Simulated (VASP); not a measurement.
## CdS5: single point with PBE

The system is CdS5.

```
CELL_PARAMETERS angstrom
-4.25187 4.25187 2.32443
4.25187 -4.25187 2.32443
4.25187 4.25187 -2.32443
ATOMIC_POSITIONS crystal
Cd 0.50000 0.50000 0.00000
S 0.50000 0.87934 0.37934
S 0.50000 0.12066 0.62066
S 0.87934 0.50000 0.37934
S 0.12066 0.50000 0.62066
S 0.00000 0.00000 0.00000
```

The cell was generated, and may not be a known phase.

| Item | Value |
| --- | --- |
| Program | VASP 6.6.1 |
| Task | single point |
| Functional | PBE |
| Potentials or basis | VASP PAW PBE potentials, release 64 (Cd, S) |
| Cutoff | 500 eV |
| k mesh | 4 × 4 × 4 |
| Occupations | gaussian, width 0.2 eV |
| Spin | no spin polarisation |

```json
{
 "Pressure": "0.1 GPa",
 "Largest force": "0.159 eV/Å",
 "Band gap on the k mesh": "zero (bands 21 and 22 overlap by 0.32 eV)"
}
```

Forces in eV/Å, atoms in the order of the input:
```
Cd   0.000  0.000  0.000
S    0.159  0.000  0.000
S   -0.159  0.000  0.000
S    0.000  0.159  0.000
S    0.000 -0.159  0.000
S    0.000  0.000  0.000
```

Stress tensor (GPa, compression positive):
```
0.10 0.00 0.00
0.00 0.10 0.00
0.00 0.00 0.20
```

Levels at points of the mesh, in eV from the Fermi level:
```
           k point  band 19  band 20  band 21  band 22  band 23  band 24
(0.00, 0.00, 0.00)    -1.54    -1.53    -1.53     0.84     0.88     1.43
(0.50, 0.00, 0.00)    -1.03    -0.67    -0.57     1.07     1.14     1.34
(0.50, 0.50, 0.00)    -1.45    -1.21    -1.11    -0.35     0.73     1.40
(0.50, 0.50, 0.50)    -1.53    -1.48    -1.48     0.61     0.88     1.43
```

Run time: 110 s on 1 thread of Intel Xeon 8481C (shared host), peak memory 0.33 GiB.

Caveat: the k points lie up to 0.39 Å⁻¹ apart; semilocal functionals underestimate gaps, and a narrow one can read as zero.
